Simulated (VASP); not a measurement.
# RbCl (I4mm) in VASP: further runs, part 2 of 2

VASP 6.6.1. The steps go on from the part before.

## Step 3: Single point, PBEsol (one atom moved)

Input file INCAR:

```
ALGO = Normal
EDIFF = 1E-6
ENCUT = 500
GGA = PS
GGA_COMPAT = False
ISIF = 2
ISMEAR = 0
LASPH = True
LCHARG = False
LREAL = False
LWAVE = False
NBANDS = 15
NELM = 120
PREC = Accurate
SIGMA = 0.02
```

Input file KPOINTS:

```
k-points
0
Gamma
  6 6 6
```

Input file POSCAR:

```
RbCl
1.0
    0.0000000000      3.2740000000      3.2740000000
    3.2740000000      0.0000000000      3.2740000000
    3.2740000000      3.2740000000      0.0000000000
Rb Cl
1 1
Direct
    0.0000000000      0.0000000000      0.0000000000
    0.5343616371      0.5343616371      0.4656383629
```

Potentials or basis: VASP PAW PBE potentials, release 64 (Rb_sv, Cl).

Started as:

```sh
$ cat potpaw_PBE.64/Rb_sv/POTCAR potpaw_PBE.64/Cl/POTCAR > POTCAR
$ mpirun -np 1 vasp_std > vasp.out
```

OUTCAR:

```text
EDIFF = 1E-6
   ENCUT = 500
   GGA = PS
   ISIF = 2
   ISMEAR = 0
   LASPH = True
   LREAL = False
   NELM = 120
   PREC = Accurate

 ion  position               nearest neighbor table
   1  0.000  0.000  0.000-   2 3.05   2 3.28   2 3.28   2 3.28   2 3.28   2 3.50
   2  0.534  0.534  0.466-   1 3.05   1 3.28   1 3.28   1 3.28   1 3.28   1 3.50

  LATTYP: Found a face centered cubic cell.
 ALAT       =     6.5480000000

  Lattice vectors:

 A1 = (   0.0000000000,   3.2740000000,   3.2740000000)
 A2 = (   3.2740000000,   0.0000000000,   3.2740000000)
 A3 = (   3.2740000000,   3.2740000000,   0.0000000000)

Analysis of symmetry for initial positions (statically):
=====================================================================
 Subroutine PRICEL returns:
 Original cell was already a primitive cell.

 Routine SETGRP: Setting up the symmetry group for a
 face centered cubic supercell.

 Subroutine GETGRP returns: Found  8 space group operations
 (whereof  8 operations were pure point group operations)
 out of a pool of 48 trial point group operations.

The static configuration has the point symmetry C_4v.

Analysis of symmetry for dynamics (positions and initial velocities):
=====================================================================
 Subroutine PRICEL returns:
 Original cell was already a primitive cell.

 Routine SETGRP: Setting up the symmetry group for a
 face centered cubic supercell.

 Subroutine GETGRP returns: Found  8 space group operations
 (whereof  8 operations were pure point group operations)
 out of a pool of 48 trial point group operations.

The dynamic configuration has the point symmetry C_4v.

 Subroutine INISYM returns: Found  8 space group operations
 (whereof  8 operations are pure point group operations),
 and found     1 'primitive' translations

----------------------------------------------------------------------------------------

                                     Primitive cell

  volume of cell :      70.1885

  direct lattice vectors                    reciprocal lattice vectors
     0.000000000  3.274000000  3.274000000    -0.152718387  0.152718387  0.152718387
     3.274000000  0.000000000  3.274000000     0.152718387 -0.152718387  0.152718387
     3.274000000  3.274000000  0.000000000     0.152718387  0.152718387 -0.152718387

  length of vectors
     4.630135203  4.630135203  4.630135203     0.264516006  0.264516006  0.264516006

  position of ions in fractional coordinates (direct lattice)
     0.000000000  0.000000000  0.000000000
     0.534361637  0.534361637  0.465638363

  ion indices of the primitive-cell ions
   primitive index   ion index
                 1           1
                 2           2

----------------------------------------------------------------------------------------

 KPOINTS: k-points

Automatic generation of k-mesh.
 Grid dimensions read from file:
 generate k-points for:    6    6    6

 Generating k-lattice:

  Cartesian coordinates                     Fractional coordinates (reciprocal lattice)
    -0.025453065  0.025453065  0.025453065     0.166666667  0.000000000  0.000000000
     0.025453065 -0.025453065  0.025453065     0.000000000  0.166666667  0.000000000
     0.025453065  0.025453065 -0.025453065     0.000000000  0.000000000  0.166666667

  Length of vectors
     0.044086001  0.044086001  0.044086001

  Shift w.r.t. Gamma in fractional coordinates (k-lattice)
[... 39 lines left out ...]
   ions per type =               1   1
   NGX,Y,Z   is equivalent  to a cutoff of  12.93, 12.93, 12.93 a.u.
   NGXF,Y,Z  is equivalent  to a cutoff of  25.85, 25.85, 25.85 a.u.
 SYSTEM =  unknown system
   PREC   = accura    normal or accurate (medium, high low for compatibility)
   ISTART =      0    job   : 0-new  1-cont  2-samecut
   ICHARG =      2    charge: 1-file 2-atom 10-const
   ISPIN  =      1    spin polarized calculation?
   LNONCOLLINEAR =      F non collinear calculations
   LSORBIT =      F    spin-orbit coupling
   LASPH  =      T    aspherical Exc in radial PAW
   ENCUT  =  500.0 eV  36.75 Ry    6.06 a.u.   8.44  8.44  8.44*2*pi/ulx,y,z
   NELM   =    120;   NELMIN=  2; NELMDL= -5     # of ELM steps
   EDIFF  = 0.1E-05   stopping-criterion for ELM
   LREAL  =      F    real-space projection
   EDIFFG = 0.1E-04   stopping-criterion for IOM
   NSW    =      0    number of steps for IOM
   IBRION =     -1    ionic relax: 0-MD 1-quasi-New 2-CG
   NFREE  =      0    steps in history (QN), initial steepest desc. (CG)
   ISIF   =      2    stress and relaxation
   ISYM   =      2    0-nonsym 1-usesym 2-fastsym
   POTIM  = 0.5000    time-step for ionic-motion
   TEBEG  =    0.0;   TEEND  =   0.0 temperature during run
   PSTRESS=    0.0 pullay stress
   NELECT =      16.0000    total number of electrons
   NUPDOWN=      -1.0000    fix difference up-down
   EMIN   =  10.00;   EMAX   =-10.00  energy-range for DOS
   EFERMI =   0.00;   METHOD = LEGACY
   ISMEAR =     0;   SIGMA  =   0.02  broadening in eV -4-tet -1-fermi 0-gaus
   EFERMI_NEDOS =   21; number of points for ismear=-14 and -15
   IALGO  =     38    algorithm
   IMIX   =      4    mixing-type and parameters
     AMIX     =   0.40;   BMIX     =  1.00
     AMIX_MAG =   1.60;   BMIX_MAG =  1.00
  volume/ion in A,a.u.               =      35.09       236.83
  Fermi-wavevector in a.u.,A,eV,Ry     =   1.000060  1.889840 13.607465  1.000120
  Thomas-Fermi vector in A             =   2.132392
   LORBIT       =      0    0 simple, 1 ext, 2 COOP (PROOUT), +10 PAW based schemes
   GGA     = PS    functional components
   LHFCALC =     F    Hartree Fock is set to
   AEXX    =    0.0000 exact exchange contribution
   IVDW    =     0    specifies the selected vdW correction
   LEPSILON=     F    determine dielectric tensor
   LRPA    =     F    only Hartree local field effects (RPA)
 non-spin polarized calculation
 Gauss-broadening in eV      SIGMA  =   0.02
  energy-cutoff  :      500.00
  volume of cell :       70.19
 maximum number of plane-waves:      1807
 NGX is ok and might be reduce to    36
   NGX = 17   NGY = 17   NGZ = 17

 number of electron      16.0000000 magnetization

 Free energy of the ion-electron system (eV)
  ---------------------------------------------------
  ext. energy  EPLUGINS =         0.00000000
  ---------------------------------------------------
  free energy    TOTEN  =        -6.86194371 eV

  energy without entropy =       -6.86194371  energy(sigma->0) =       -6.86194371

 E-fermi :  -1.7255     XC(G=0):  -7.5821

 val. band max:       -1.9056057339   @ k =   0.0000   0.0000   0.0000
 cond. band min:       2.9903261378   @ k =   0.0000   0.0000   0.0000
 fundamental gap:      4.8959318717
 Fermi energy:        -1.7254743038

 k-point     1 :       0.0000    0.0000    0.0000
  band No.  band energies     occupation
      1     -25.7222      2.00000
      2     -13.8903      2.00000
      3      -9.7905      2.00000
      4      -9.7817      2.00000
      5      -9.7817      2.00000
      6      -1.9198      2.00000
      7      -1.9198      2.00000
      8      -1.9056      2.00000
      9       2.9903      0.00000
     10       6.0490      0.00000
     11       6.0747      0.00000
     12       6.0747      0.00000
     13       7.0274      0.00000
     14       7.1246      0.00000
[... 401 lines left out ...]
      2     -13.9078      2.00000
      3      -9.9033      2.00000
      4      -9.8862      2.00000
      5      -9.7838      2.00000
      6      -2.4991      2.00000
      7      -2.1864      2.00000
      8      -2.0848      2.00000
      9       5.2170      0.00000
     10       5.5602      0.00000
     11       7.6916      0.00000
     12       8.3039      0.00000
     13       8.3377      0.00000
     14       9.2570      0.00000
     15       9.7412      0.00000

 [... further k-points ...]

------------------------ aborting loop because EDIFF is reached ----------------------------------------

  FORCE on cell =-STRESS in cart. coord.  units (eV):
  Direction    XX          YY          ZZ          XY          YZ          ZX
  --------------------------------------------------------------------------------------
  -------------------------------------------------------------------------------------
  Total       -0.0400635     -0.0400635      0.4716938      0.0000000      0.0000000      0.0000000
  in kB       -0.9145212     -0.9145212     10.7672480      0.0000000      0.0000000      0.0000000
  external PRESSURE =       2.9794019 kB  Pullay stress =       0.0000000 kB

 VOLUME and BASIS-vectors are now :
 -----------------------------------------------------------------------------
  energy-cutoff  :      500.00
  volume of cell :       70.19
      direct lattice vectors                 reciprocal lattice vectors
     0.000000000  3.274000000  3.274000000    -0.152718387  0.152718387  0.152718387
     3.274000000  0.000000000  3.274000000     0.152718387 -0.152718387  0.152718387
     3.274000000  3.274000000  0.000000000     0.152718387  0.152718387 -0.152718387

 POSITION                                       TOTAL-FORCE (eV/Angst)
 -----------------------------------------------------------------------------------
      0.00000      0.00000      0.00000         0.000000      0.000000      0.314025
      3.27400      3.27400      3.49900         0.000000      0.000000     -0.314025
 -----------------------------------------------------------------------------------
    total drift:                                0.000000      0.000000     -0.000208

  FREE ENERGIE OF THE ION-ELECTRON SYSTEM (eV)
  ---------------------------------------------------
  free  energy   TOTEN  =        -6.8619437133 eV

  energy  without entropy=       -6.8619437133  energy(sigma->0) =       -6.86194371
```

OSZICAR:

```text
N       E                     dE             d eps       ncg     rms          rms(c)
DAV:   1     0.831338057040E+02    0.83134E+02   -0.69147E+03   900   0.913E+02
DAV:   2    -0.141235946830E+01   -0.84546E+02   -0.75553E+02  1303   0.166E+02
DAV:   3    -0.700765929342E+01   -0.55953E+01   -0.55699E+01  1201   0.452E+01
DAV:   4    -0.717135139797E+01   -0.16369E+00   -0.16367E+00  1377   0.733E+00
DAV:   5    -0.717230718967E+01   -0.95579E-03   -0.95578E-03  1216   0.572E-01    0.319E+00
DAV:   6    -0.686733289193E+01    0.30497E+00   -0.42282E-01  1145   0.331E+00    0.238E+00
DAV:   7    -0.684844086885E+01    0.18892E-01   -0.99271E-02  1215   0.173E+00    0.136E+00
DAV:   8    -0.686027432621E+01   -0.11833E-01   -0.15330E-02  1112   0.756E-01    0.156E-01
DAV:   9    -0.686134811869E+01   -0.10738E-02   -0.13595E-03  1208   0.195E-01    0.896E-02
DAV:  10    -0.686190880337E+01   -0.56068E-03   -0.50238E-04   935   0.131E-01    0.147E-02
DAV:  11    -0.686193403597E+01   -0.25233E-04   -0.25035E-05  1181   0.314E-02    0.103E-02
DAV:  12    -0.686194337467E+01   -0.93387E-05   -0.14678E-05   928   0.218E-02    0.204E-03
DAV:  13    -0.686194371328E+01   -0.33861E-06   -0.51740E-07  1017   0.457E-03
   1 F= -.68619437E+01 E0= -.68619437E+01  d E =-.308148E-39
```

It took 38 s on 1 thread of Intel Xeon 8259CL, shared host; peak memory 0.21 GiB.

What came out:

```
Free energy            : -6.8619 eV
Pressure               : 0.3 GPa
Largest force          : 0.314 eV/Å
Band gap on the k mesh : 4.90 eV
```

Forces on the atoms (eV/Å):
```
Rb   0.000  0.000  0.314
Cl   0.000  0.000 -0.314
```

Levels at points of the mesh, in eV from the valence-band top:
| k point | band 5 | band 6 | band 7 | band 8 | band 9 | band 10 | band 11 | band 12 |
| --- | --- | --- | --- | --- | --- | --- | --- | --- |
| (0.00, 0.00, 0.00) | -7.88 | -0.01 | -0.01 | 0.00 | 4.90 | 7.95 | 7.98 | 7.98 |
| (0.50, 0.00, 0.00) | -7.84 | -0.90 | -0.35 | -0.34 | 7.59 | 7.95 | 10.05 | 10.11 |
| (0.50, 0.50, 0.00) | -7.99 | -0.29 | -0.09 | -0.09 | 6.09 | 8.05 | 9.09 | 10.09 |
| (0.00, 0.50, 0.50) | -7.98 | -0.32 | -0.13 | -0.08 | 6.16 | 7.98 | 9.66 | 10.07 |

Caveat: the cell differs from its parent crystal (one atom moved); the PAW data sets were made with another functional, which shifts forces and pressure a little.
